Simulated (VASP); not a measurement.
Write the native input for VASP 6.6.1 that does the following.

```yaml
Task: single point
Functional: PBE
Potentials_or_basis: VASP PAW PBE potentials, release 64 (Mo_sv, W_sv)
Cutoff: 500 eV
k_mesh: 6 × 6 × 2
Occupations: gaussian, width 0.1 eV
Spin: no spin polarisation
Dipole_correction: no
Further_INCAR_settings: ALGO = Normal; EDIFF = 1e-06; NBANDS = 51
```

The structure of Mo2W lies in POSCAR:

```
Mo2W
1.0
    3.1771177565      0.0000000000      0.0000000000
    0.0000000000      3.1771177565      0.0000000000
    0.0000000000      0.0000000000      9.4716565058
Mo W
4 2
Direct
    0.5000000000      0.0000000000      0.7508079463
    0.0000000000      0.5000000000      0.2491920537
    0.5000000000      0.0000000000      0.0822278773
    0.0000000000      0.5000000000      0.9177721227
    0.5000000000      0.0000000000      0.4160808778
    0.0000000000      0.5000000000      0.5839191222
```

The cell was generated, and may not be a known phase.

The input as run:

INCAR

```
PREC = Accurate
ENCUT = 500
EDIFF = 1E-6
ISMEAR = 0
SIGMA = 0.1
LREAL = False
LASPH = True
NELM = 120
ALGO = Normal
ISIF = 2
LWAVE = False
LCHARG = False
GGA = PE
NBANDS = 51
GGA_COMPAT = False
```

KPOINTS

```
Automatic mesh
0
Gamma
  6 6 2
```

Potentials or basis: VASP PAW PBE potentials, release 64 (Mo_sv, W_sv).

Command:

```console
$ cat potpaw_PBE.64/Mo_sv/POTCAR potpaw_PBE.64/W_sv/POTCAR > POTCAR
$ mpirun -np 1 vasp_std > vasp.out
```

It gave:

```
Pressure               : -0.2 GPa
Largest force          : 0.077 eV/Å
Band gap on the k mesh : zero (bands 42 and 43 overlap by 1.83 eV)
```

Caveat: spin-orbit coupling is left out, which moves the levels of the heavy elements.

It took 44 s on 1 thread of Intel Xeon 8481C, on a shared host, peak memory 0.23 GiB.
